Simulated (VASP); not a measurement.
# PtS2 in VASP: single point with r2SCAN

Aim: the single point of PtS2 with r2SCAN.

Everything below comes from runs of VASP 6.6.1. Logs are shortened: lines on timing, memory, paths and dates and some standing lists are left out, and cuts for length are marked.

## Step 1: The cell of the first run

The cell holds a slab with vacuum, 3 atoms: a = 3.644 Å, b = 3.644 Å, c = 29.685 Å, α = 90.00°, β = 90.00°, γ = 120.00°.

## Step 2: Single point, r2SCAN, non-collinear spin, zero start, spin-orbit coupling (strain +3.0%)

The input, POSCAR:

```
PtS2
1.0
    3.6441433234      0.0000000000      0.0000000000
   -1.8220716617      3.1559206931      0.0000000000
    0.0000000000      0.0000000000     29.6849614792
Pt S
1 2
Direct
    0.0000000000      0.0000000000      0.3031838194
    0.3333333333      0.6666666667      0.3430563852
    0.6666666667      0.3333333333      0.2633112536
```

The input, INCAR.step1:

```
ALGO = Normal
DIPOL = 0.5 0.5 0.303
EDIFF = 1E-4
ENCUT = 520
GGA = PE
GGA_COMPAT = False
IDIPOL = 3
ISMEAR = 0
LASPH = True
LCHARG = False
LDIPOL = True
LMAXMIX = 4
LREAL = False
LSORBIT = True
LWAVE = True
MAGMOM = 0 0 0 0 0 0 0 0 0
NBANDS = 35
NELM = 150
PREC = Accurate
SIGMA = 0.01
```

The input, INCAR.step2:

```
ALGO = Normal
DIPOL = 0.5 0.5 0.303
EDIFF = 1E-6
ENCUT = 520
GGA_COMPAT = False
IDIPOL = 3
ISIF = 2
ISMEAR = 0
ISTART = 1
LASPH = True
LCHARG = True
LDIPOL = True
LMAXMIX = 4
LMIXTAU = True
LORBIT = 11
LORBMOM = True
LREAL = False
LSORBIT = True
LVACPOTAV = True
LVHAR = True
LWAVE = False
MAGMOM = 0 0 0 0 0 0 0 0 0
METAGGA = R2SCAN
NBANDS = 35
NELM = 150
PREC = Accurate
SIGMA = 0.01
```

The input, KPOINTS:

```
k-points
0
Gamma
  12 12 1
```

Potentials or basis: VASP PAW PBE potentials, release 64 (Pt, S).

The run is started by

```console
cat potpaw_PBE.64/Pt/POTCAR potpaw_PBE.64/S/POTCAR > POTCAR
cp INCAR.step1 INCAR
mpirun -np 1 vasp_ncl > vasp.out
cp INCAR.step2 INCAR
mpirun -np 1 vasp_ncl > vasp.out
```

OUTCAR:

```text
EDIFF = 1E-6
   ENCUT = 520
   ISIF = 2
   ISMEAR = 0
   ISTART = 1
   LASPH = True
   LORBIT = 11
   LREAL = False
   LSORBIT = True
   METAGGA = R2SCAN
   NELM = 150
   PREC = Accurate

 ion  position               nearest neighbor table
   1  0.000  0.000  0.303-   3 2.41   2 2.41   3 2.41   2 2.41   3 2.41   2 2.41
   2  0.333  0.667  0.343-   1 2.41   1 2.41   1 2.41
   3  0.667  0.333  0.263-   1 2.41   1 2.41   1 2.41

  LATTYP: Found a hexagonal cell.
 ALAT       =     3.6441433234
 C/A-ratio  =     8.1459368759

  Lattice vectors:

 A1 = (   3.6441433234,   0.0000000000,   0.0000000000)
 A2 = (  -1.8220716617,   3.1559206931,   0.0000000000)
 A3 = (   0.0000000000,   0.0000000000,  29.6849614792)

Analysis of symmetry for initial positions (statically):
=====================================================================
 Subroutine PRICEL returns:
 Original cell was already a primitive cell.

 Routine SETGRP: Setting up the symmetry group for a
 hexagonal supercell.

 Subroutine GETGRP returns: Found 12 space group operations
 (whereof  6 operations were pure point group operations)
 out of a pool of 24 trial point group operations.

The static configuration has the point symmetry C_3v.
 The point group associated with its full space group is D_3d.

Analysis of symmetry for dynamics (positions and initial velocities):
=====================================================================
 Subroutine PRICEL returns:
 Original cell was already a primitive cell.

 Routine SETGRP: Setting up the symmetry group for a
 hexagonal supercell.

 Subroutine GETGRP returns: Found 12 space group operations
 (whereof  6 operations were pure point group operations)
 out of a pool of 24 trial point group operations.

The dynamic configuration has the point symmetry C_3v.
 The point group associated with its full space group is D_3d.

Analysis of structural, dynamic, and magnetic symmetry:
=====================================================================
 Subroutine PRICEL returns:
 Original cell was already a primitive cell.

 Routine SETGRP: Setting up the symmetry group for a
 hexagonal supercell.

 Subroutine GETGRP returns: Found 12 space group operations
 (whereof  6 operations were pure point group operations)
 out of a pool of 24 trial point group operations.

The overall configuration has the point symmetry C_3v.
 The point group associated with its full space group is D_3d.

 Subroutine INISYM returns: Found 12 space group operations
 (whereof  6 operations are pure point group operations),
 and found     1 'primitive' translations

----------------------------------------------------------------------------------------

                                     Primitive cell

  volume of cell :     341.3957

  direct lattice vectors                    reciprocal lattice vectors
     3.644143323  0.000000000  0.000000000     0.274412917  0.158432372  0.000000000
    -1.822071662  3.155920693  0.000000000     0.000000000  0.316864743  0.000000000
     0.000000000  0.000000000 29.684961479     0.000000000  0.000000000  0.033687091

  length of vectors
     3.644143323  3.644143323 29.684961479     0.316864743  0.316864743  0.033687091

  position of ions in fractional coordinates (direct lattice)
     0.000000000  0.000000000  0.303183819
     0.333333333  0.666666667  0.343056385
     0.666666667  0.333333333  0.263311254

  ion indices of the primitive-cell ions
   primitive index   ion index
                 1           1
                 2           2
                 3           3

----------------------------------------------------------------------------------------

 KPOINTS: k-points

Automatic generation of k-mesh.
 Grid dimensions read from file:
 generate k-points for:   12   12    1

 Generating k-lattice:

  Cartesian coordinates                     Fractional coordinates (reciprocal lattice)
     0.022867743  0.013202698  0.000000000     0.083333333  0.000000000  0.000000000
[... 98 lines left out ...]
  ---------------------------------------------------
  ext. energy  EPLUGINS =         0.00000000
  ---------------------------------------------------
  free energy    TOTEN  =       -69.12740755 eV

  energy without entropy =      -69.12740755  energy(sigma->0) =      -69.12740755

 E-fermi :  -4.5385     XC(G=0):  -2.1113

 val. band max:       -4.5825067011   @ k =   0.1667   0.1667   0.0000
 cond. band min:      -2.7726287262   @ k =   0.2500  -0.0000   0.0000
 fundamental gap:      1.8098779749
 Fermi energy:        -4.5384840252

 k-point     1 :       0.0000    0.0000    0.0000
  band No.  band energies     occupation
      1     -19.1761      1.00000
      2     -19.1761      1.00000
      3     -16.7929      1.00000
      4     -16.7929      1.00000
      5     -10.7257      1.00000
      6     -10.7256      1.00000
[... 692 lines left out ...]
     33       5.1980      0.00000
     34       5.2027      0.00000
 [bands above 34 left out]

------------------------ aborting loop because EDIFF is reached ----------------------------------------

 vacuum level on the upper side and lower side of the slab       (xc-potential included)        -0.029        -0.032

  FORCE on cell =-STRESS in cart. coord.  units (eV):
  Direction    XX          YY          ZZ          XY          YZ          ZX
  --------------------------------------------------------------------------------------
  -------------------------------------------------------------------------------------
  Total       -2.3897823     -2.3897823      0.0504212      0.0000000      0.0000000      0.0000000
  in kB      -11.2153003    -11.2153003      0.2366278      0.0000000      0.0000000      0.0000000
  external PRESSURE =      -7.3979910 kB  Pullay stress =       0.0000000 kB

 VOLUME and BASIS-vectors are now :
 -----------------------------------------------------------------------------
  energy-cutoff  :      520.00
  volume of cell :      341.40
      direct lattice vectors                 reciprocal lattice vectors
     3.644143323  0.000000000  0.000000000     0.274412917  0.158432372  0.000000000
    -1.822071662  3.155920693  0.000000000     0.000000000  0.316864743  0.000000000
     0.000000000  0.000000000 29.684961479     0.000000000  0.000000000  0.033687091

 POSITION                                       TOTAL-FORCE (eV/Angst)
 -----------------------------------------------------------------------------------
      0.00000      0.00000      9.00000         0.000000      0.000000      0.000000
     -0.00000      2.10395     10.18362         0.000000     -0.000000      0.031931
      1.82207      1.05197      7.81638        -0.000000      0.000000     -0.031931
 -----------------------------------------------------------------------------------
    total drift:                               -0.000000      0.000000     -0.000123

  FREE ENERGIE OF THE ION-ELECTRON SYSTEM (eV)
  ---------------------------------------------------
  free  energy   TOTEN  =       -69.1274075504 eV

  energy  without entropy=      -69.1274075504  energy(sigma->0) =      -69.12740755

 vacuum level on the upper side and lower side of the slab         1.972         1.972

 orbital moment (x)

 # of ion     p       d       tot
 ----------------------------------------
  1         0.000   0.000   0.000
  2         0.000   0.000   0.000
  3         0.000   0.000   0.000
 ----------------------------------------
            0.000   0.000   0.000

 orbital moment (y)

 # of ion     p       d       tot
 ----------------------------------------
  1        -0.000   0.000  -0.000
  2         0.000   0.000   0.000
  3        -0.000   0.000  -0.000
 ----------------------------------------
           -0.000   0.000  -0.000

 orbital moment (z)

 # of ion     p       d       tot
 ----------------------------------------
  1         0.000   0.000   0.000
  2         0.000   0.000   0.000
  3         0.000   0.000   0.000
 ----------------------------------------
            0.000   0.000   0.000

 Spin-Orbit-Coupling matrix elements

 Ion:    1  E_soc:     -0.7439525
 l=   1
     0.0000000    -0.0311977    -0.0333234
    -0.0311977     0.0000000    -0.0311977
    -0.0333234    -0.0311977     0.0000000
 l=   2
     0.0000000    -0.0207276     0.0000000    -0.0207276    -0.0708457
    -0.0207276     0.0000000    -0.0484462    -0.0256090    -0.0207276
     0.0000000    -0.0484462     0.0000000    -0.0484462     0.0000000
    -0.0207276    -0.0256090    -0.0484462     0.0000000    -0.0207276
    -0.0708457    -0.0207276     0.0000000    -0.0207276     0.0000000
 l=   3
     0.0000000     0.0000000     0.0000000     0.0000000     0.0000000     0.0000000     0.0000000
     0.0000000     0.0000000     0.0000000     0.0000000     0.0000000     0.0000000     0.0000000
     0.0000000     0.0000000     0.0000000     0.0000000     0.0000000     0.0000000     0.0000000
     0.0000000     0.0000000     0.0000000     0.0000000     0.0000000     0.0000000     0.0000000
[... 29 lines left out ...]
 l=   2
     0.0000000     0.0000000     0.0000000     0.0000000     0.0000000
     0.0000000     0.0000000     0.0000000     0.0000000     0.0000000
     0.0000000     0.0000000     0.0000000     0.0000000     0.0000000
     0.0000000     0.0000000     0.0000000     0.0000000     0.0000000
     0.0000000     0.0000000     0.0000000     0.0000000     0.0000000
 l=   3
     0.0000000     0.0000000     0.0000000     0.0000000     0.0000000     0.0000000     0.0000000
     0.0000000     0.0000000     0.0000000     0.0000000     0.0000000     0.0000000     0.0000000
     0.0000000     0.0000000     0.0000000     0.0000000     0.0000000     0.0000000     0.0000000
     0.0000000     0.0000000     0.0000000     0.0000000     0.0000000     0.0000000     0.0000000
     0.0000000     0.0000000     0.0000000     0.0000000     0.0000000     0.0000000     0.0000000
     0.0000000     0.0000000     0.0000000     0.0000000     0.0000000     0.0000000     0.0000000
     0.0000000     0.0000000     0.0000000     0.0000000     0.0000000     0.0000000     0.0000000

 total charge

# of ion       s       p       d       tot
------------------------------------------
    1        0.671   0.751   7.901   9.324
    2        1.349   2.285   0.000   3.633
    3        1.349   2.285   0.000   3.633
--------------------------------------------------
tot          3.369   5.321   7.901  16.591

 magnetization (x)

# of ion       s       p       d       tot
------------------------------------------
    1        0.000   0.000   0.000   0.000
    2        0.000   0.000   0.000   0.000
    3        0.000   0.000   0.000   0.000
--------------------------------------------------
tot          0.000   0.000   0.000   0.000

 magnetization (y)

# of ion       s       p       d       tot
------------------------------------------
    1       -0.000   0.000  -0.000  -0.000
    2        0.000   0.000   0.000   0.000
    3        0.000   0.000   0.000   0.000
--------------------------------------------------
tot         -0.000   0.000  -0.000   0.000

 magnetization (z)

# of ion       s       p       d       tot
------------------------------------------
    1        0.000   0.000   0.000   0.000
    2       -0.000  -0.000   0.000  -0.000
    3       -0.000  -0.000   0.000  -0.000
--------------------------------------------------
tot         -0.000  -0.000   0.000  -0.000
```

Wall time 2.3 h (1 thread of Oxide Virtual Turin-like, shared host); peak memory 1.6 GiB.

What came out:

| Property | Result |
| --- | --- |
| Free energy | -69.1274 eV |
| Largest force | 0.032 eV/Å |
| Net moment | 0.00 μB per cell |
| Valence electrons inside the program's atomic spheres | Pt 9.32; S 3.63 |
| Work function of the upper face | 6.51 eV |
| Work function of the lower face | 6.51 eV |

Forces on the atoms (eV/Å):
```
Pt   0.000  0.000  0.000
S    0.000  0.000  0.032
S    0.000  0.000 -0.032
```

Moments on the atoms (μB; x, y, z):
```
Pt  0.00 0.00 0.00
S   0.00 0.00 0.00
S   0.00 0.00 0.00
```

Caveat: the cell differs from its parent crystal (strain +3.0%); the PAW data sets were made with another functional, which shifts forces and pressure a little.
